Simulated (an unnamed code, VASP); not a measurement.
# HfMnN2: VASP beside the unnamed code

Contents of INCAR:

```
  ALGO = Normal
  EDIFF = 1E-7
  ENCUT = 520
  GGA = PE
  ISIF = 2
  ISMEAR = 0
  ISPIN = 2
  LASPH = T
  LCHARG = F
  LMAXMIX = 4
  LORBIT = 11
  LREAL = F
  LWAVE = F
  MAGMOM = 0 4 0 0
  NBANDS = 28
  NELM = 150
  PREC = Accurate
  SIGMA = 0.1
```

The input KPOINTS:

```
k-points
0
Gamma
  4 4 4
```

Contents of POSCAR:

```
HfMnN2
1.0
    2.7389540600     -2.7430185800      0.0000000000
    2.7389540600      2.7430185800      0.0000000000
    0.0000000000      0.0000000000      4.0420212100
Hf Mn N
1 1 2
Direct
    0.5000000000      0.5000000000      0.0000000000
    0.0000000000      0.0000000000      0.0000000000
    0.2405378500      0.2405378500      0.0000000000
    0.7594621500      0.7594621500      0.0000000000
```

Input for the unnamed code:

```yaml
crystal:
  lattice:
    - [2.73895406, -2.74301858, 0.0]
    - [2.73895406, 2.74301858, 0.0]
    - [0.0, 0.0, 4.04202121]
  atoms:
    - { symbol: Hf, position: [0.5, 0.5, 0.0] }
    - { symbol: Mn, position: [0.0, 0.0, 0.0], spin: 4.0 }
    - { symbol: "N", position: [0.24053785, 0.24053785, 0.0] }
    - { symbol: "N", position: [0.75946215, 0.75946215, 0.0] }
basis:
  ecutwfc: 420
kpoints:
  mp_grid: { grid: [4, 4, 4] }
hamiltonian:
  xc: pbe
scf:
  occupations: { method: gaussian, width: 0.1 }
  lower_state_search: "off"
output:
  forces: true
  stress: true
  eigenvalues: true
  populations: true
magnetization:
  spin_polarized: true
```

Alike in both runs: task single point; functional PBE; k mesh 4 × 4 × 4; occupations gaussian, width 0.1 eV; collinear spin.

|  | VASP | unnamed code |
| --- | --- | --- |
| version | VASP 6.6.1 | unnamed code |
| potentials or method | VASP PAW PBE potentials, release 64 (Hf_pv, Mn_pv, N) | scalar-relativistic, plane waves, PAW |
| plane-wave cutoff (eV) | 520 | 420 |
| valence electrons in the cell | 33 | 51 |

```csv
,VASP,unnamed code,unnamed code less VASP
gap on the k mesh at the Fermi level (eV),none,none,-
rms of the force components (eV/Å),0.338,0.822,+0.4844
net moment per atom (μB),0.06,0.06,+0.003
size of the moment on the site where the two differ most (μB),0.33,0.21,-0.118
```

Site moments also hang on the region over which each program counts them. Atom by atom the forces differ by 0.484 eV/Å (rms over components). A gap of «none» marks a metal or a gap that the smearing closes. One of these differences is far larger than is usual between the two programs; its cause wasn't traced. The functional is the same, so the differences come from potentials, cutoffs and numerics. VASP's potentials hold 33 valence electrons a cell and the unnamed code's 51, so a difference there can come from the potentials and not from the codes. The unnamed code's warnings: seeded moment not kept.

The k mesh is coarse, so the values compare programs but aren't converged. Neither program's run includes spin-orbit coupling.

How long it took:

- unnamed code: 11 s of wall time on 1 thread of an Intel Xeon Platinum 8259CL (Skylake/Cascade Lake), started by `dft run input.yaml --threads 1 --pin off --max-ram 2560MiB --backend cpu --events-out ev --progress --plain --runs-dir out`.

Each time is that of a single run on a host shared with other jobs, which can slow it. A time includes anything else that the run computed. The unnamed code was a development build. These times show the scale of the cost.
